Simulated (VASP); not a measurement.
Set up this calculation in VASP 6.6.1, as the native input.

- Task: single point
- Functional: PBE
- Dispersion: D3(BJ)
- Potentials or basis: VASP PAW PBE potentials, release 64 (In_d, Sb, H)
- Cutoff: 400 eV
- k mesh: 6 × 6 × 1
- Occupations: gaussian, width 0.05 eV
- Spin: no spin polarisation
- Dipole correction: yes
- Further INCAR settings: ALGO = Normal; EDIFF = 1e-06; NBANDS = 18; NELMDL = -8

The structure of InSbH2 lies in POSCAR:

```
InSbH2
1.0
    4.6453219063      0.0000000000      0.0000000000
   -2.3226609532      4.0229667796      0.0000000000
    0.0000000000      0.0000000000     18.7745581424
In Sb H
1 1 2
Direct
    0.3333333333      0.6666666667      0.2543100139
    0.6666666667      0.3333333333      0.2130542817
    0.1467822213      0.5733914298      0.3635003333
   -0.1467822213      0.4266085702      0.3635003333
```

One way to write it, as run:

INCAR

```
SYSTEM = InSbH2
ALGO     = Normal         ! electronic algorithm
DIPOL    = 0.5 0.5 0.299
EDIFF    = 1E-6           ! SCF threshold, eV
ENCUT    = 400            ! plane-wave cutoff, eV
GGA      = PE             ! functional
GGA_COMPAT= .FALSE.      
IDIPOL   = 3            
ISIF     = 2              ! what is computed and relaxed
ISMEAR   = 0              ! smearing method
IVDW     = 12             ! dispersion correction
LASPH    = .TRUE.         ! aspherical terms in the spheres
LCHARG   = .TRUE.         ! write CHGCAR
LDIPOL   = .TRUE.       
LELF     = .TRUE.         ! ELF
LREAL    = .FALSE.        ! projectors in reciprocal space
LVACPOTAV= .TRUE.       
LVHAR    = .TRUE.       
LWAVE    = .FALSE.        ! write WAVECAR
NBANDS   = 18             ! bands
NELM     = 120            ! most SCF steps
NELMDL   = -8           
PREC     = Accurate       ! precision mode
SIGMA    = 0.05           ! smearing width, eV
```

KPOINTS

```
k-points
0
G
  6 6 1
  0 0 0
```

Potentials or basis: VASP PAW PBE potentials, release 64 (In_d, Sb, H).

Run with:

```sh
$ cat potpaw_PBE.64/In_d/POTCAR potpaw_PBE.64/Sb/POTCAR potpaw_PBE.64/H/POTCAR > POTCAR
$ mpirun -np 1 vasp_std > vasp.out
```

Results of the run:

- Largest force: 3.729 eV/Å
- Band gap on the k mesh: 0.42 eV
- Dispersion energy per atom: -0.101 eV

Caveat: spin-orbit coupling is left out, which moves the levels of the heavy elements.

Run time: 2.8 min on 1 thread of Intel Xeon 8259CL, on a shared host, peak memory 0.35 GiB.
